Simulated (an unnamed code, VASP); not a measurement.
CdTeH2 in VASP and in the unnamed code

```xyz
4
Lattice="4.6795 0.0000 0.0000 -2.3398 4.0526 0.0000 0.0000 0.0000 18.5299" Properties=species:S:1:pos:R:3 pbc="T T T"
Cd    0.0000    2.7017    4.5299
Te    2.3398    1.3509    4.0000
H    -0.5114    0.2953    5.2999
H     0.5114   -0.2953    5.2999
```

Alike in both runs: task single point; functional PBE; dispersion D3(BJ); k mesh 6 × 6 × 1; occupations gaussian, width 0.05 eV; no spin polarisation.

```csv
,VASP,unnamed code
version,VASP 6.6.1,unnamed code
potentials or method,"VASP PAW PBE potentials, release 64 (Cd, Te, H), cutoff 400 eV","scalar-relativistic, plane waves, PAW"
valence electrons in the cell,20,38
```

|  | VASP | unnamed code | unnamed code less VASP |
| --- | --- | --- | --- |
| gap on the k mesh at the Fermi level (eV) | 1.64 | 1.65 | +0.006 |
| least direct gap on the mesh (eV) | 2.04 | 2.04 | +0.005 |
| rms of the force components (eV/Å) | 1.463 | 1.457 | -0.0058 |

Atom by atom the forces differ by 0.006 eV/Å (rms over components). VASP's potentials hold 20 valence electrons a cell and the unnamed code's 38, so a difference there can come from the potentials and not from the codes.

Neither program's run includes spin-orbit coupling.

Run times:

|  | VASP | unnamed code |
| --- | --- | --- |
| wall time | not given | 11 s |
| run on | 1 core | 1 thread |
| processor | Intel Xeon 6975P-C (Granite Rapids) | Intel Xeon Platinum 8259CL (Skylake/Cascade Lake) |
| launch command | `mpirun -np 1 vasp_std > vasp.out` | `dft run input.yaml --threads 1 --pin off --max-ram 3072MiB --backend cpu --events-out ev --progress --plain --runs-dir out` |

Each time is that of a single run on a host shared with other jobs, which can slow it. A time includes anything else that the run computed. The unnamed code was a development build. These times show the scale of the cost.
